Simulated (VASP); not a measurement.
**TiSi8O16 (a cell with a defect): single point with PBE**

The system is TiSi8O16 (a cell with a defect).

```
Si O Ti
1.0
     0.00000    5.08139    7.09441
     5.08139    0.00000    7.09441
     5.08139    5.08139    0.00000
Si O Ti
8 16 1
Direct
  0.29768 0.21644 0.39361
  0.73709 0.75193 0.96569
  0.11050 0.66799 0.07610
  0.52582 0.18318 0.63854
  0.50508 0.81564 0.40262
  0.86271 0.34462 0.93168
  0.94163 0.01627 0.31014
  0.51793 0.50174 0.77242
  0.01895 0.18903 0.77037
  0.59168 0.72767 0.19050
  0.50257 0.34798 0.72204
  0.03181 0.82885 0.20757
  0.31594 0.28153 0.57066
  0.91956 0.74388 0.99241
  0.07394 0.92392 0.48171
  0.63322 0.39946 0.96413
  0.95406 0.20488 0.14471
  0.63732 0.59164 0.57293
  0.54163 0.00107 0.32329
  0.84604 0.55727 0.86185
  0.26897 0.70263 0.85188
  0.70254 0.12582 0.42838
  0.23729 0.42495 0.19286
  0.59126 0.97275 0.81964
  0.14267 0.99759 0.61622
```

- Program: VASP 6.6.1
- Task: single point
- Functional: PBE
- Potentials or basis: VASP PAW PBE potentials, release 64 (Si, O, Ti_sv)
- Cutoff: 520 eV
- k mesh: 1 × 1 × 1
- Occupations: fermi-dirac, width 0.01 eV
- Spin: no spin polarisation

```
Pressure      : 1.2 GPa
Largest force : 0.121 eV/Å
```

Forces on the atoms (eV/Å):
```
Si   0.062 -0.080  0.066
Si  -0.012 -0.028  0.047
Si   0.020 -0.015 -0.008
Si   0.040  0.033  0.003
Si  -0.100  0.027 -0.035
Si   0.018  0.046  0.023
Si  -0.051 -0.004 -0.012
Si   0.007  0.000 -0.068
O   -0.043 -0.008  0.005
O    0.028 -0.021 -0.003
O    0.003 -0.009 -0.025
O   -0.004  0.019  0.012
O   -0.012 -0.006 -0.037
O    0.020  0.025 -0.019
O   -0.034  0.004 -0.081
O   -0.001  0.012 -0.001
O    0.025 -0.032  0.034
O    0.013 -0.016  0.044
O    0.036 -0.007 -0.026
O   -0.013 -0.003 -0.024
O    0.005 -0.048  0.044
O    0.019 -0.006  0.023
O   -0.015  0.031 -0.022
O   -0.013  0.019  0.016
Ti   0.001  0.065  0.047
```

Stress tensor (GPa, compression positive):
```
 1.53  0.64 -3.12
 0.64  1.91  1.96
-3.12  1.96  0.22
```

Levels at points of the mesh, in eV from the Fermi level:
| k point | band 66 | band 67 | band 68 | band 69 | band 70 | band 71 | band 72 | band 73 | band 74 | band 75 |
| --- | --- | --- | --- | --- | --- | --- | --- | --- | --- | --- |
| (0.00, 0.00, 0.00) | -3.02 | -2.85 | -2.82 | -1.44 | -0.38 | 1.27 | 1.47 | 1.99 | 2.99 | 3.27 |

Run time: 2.1 min on 1 thread of Intel Xeon 8481C, on a shared host, peak memory 0.52 GiB.

Caveat: the k points lie up to 0.98 Å⁻¹ apart, too coarse for converged energies, forces and pressures.
